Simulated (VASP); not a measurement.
**SnPt4: single point with r2SCAN**

Crystal: SnPt4.

```
Sn Pt
1.0
    -0.00909    3.62565    3.62441
     3.60594    0.00539    3.60993
     3.61940    3.62463   -0.00807
Sn Pt
1 4
Direct
  0.21884 0.24585 0.24259
  0.60186 0.60506 0.67004
  0.10830 0.66478 0.60641
  0.64376 0.57431 0.14253
  0.64997 0.13022 0.59705
```

| Quantity | Value |
| --- | --- |
| Program | VASP 6.6.1 |
| Task | single point |
| Functional | r2SCAN |
| Potentials or basis | VASP PAW PBE potentials, release 64 (Sn_d, Pt) |
| Cutoff | 440 eV |
| k mesh | 4 × 4 × 4, shifted |
| Occupations | fermi-dirac, width 0.1 eV |
| Spin | no spin polarisation |

* Pressure: 23.6 GPa
* Largest force: 5.864 eV/Å
* Band gap on the k mesh: zero (bands 27 and 28 overlap by 1.10 eV)

Forces on the atoms (eV/Å):
```
Sn  -0.257  0.609  0.935
Pt  -0.099 -0.909  0.981
Pt  -2.771  2.274 -0.326
Pt   1.110 -2.929  3.832
Pt   2.016  0.955 -5.423
```

Stress tensor (GPa, compression positive):
```
19.19 -4.32 -0.89
-4.32 29.11 -5.87
-0.89 -5.87 22.64
```

Levels at points of the mesh, in eV from the Fermi level:
```
           k point  band 25  band 26  band 27  band 28  band 29  band 30
(0.12, 0.12, 0.12)     0.07     0.24     0.66     1.10     1.43     1.91
```

Run time: 5.1 min on 1 thread of Intel Xeon 8481C, with other jobs on the host, peak memory 0.25 GiB.

Caveat: the k points lie up to 0.38 Å⁻¹ apart, too coarse for converged energies and pressures of a metal; the PAW data sets were made with another functional, which shifts forces and pressure a little; spin-orbit coupling is left out, which moves the levels of the heavy elements.
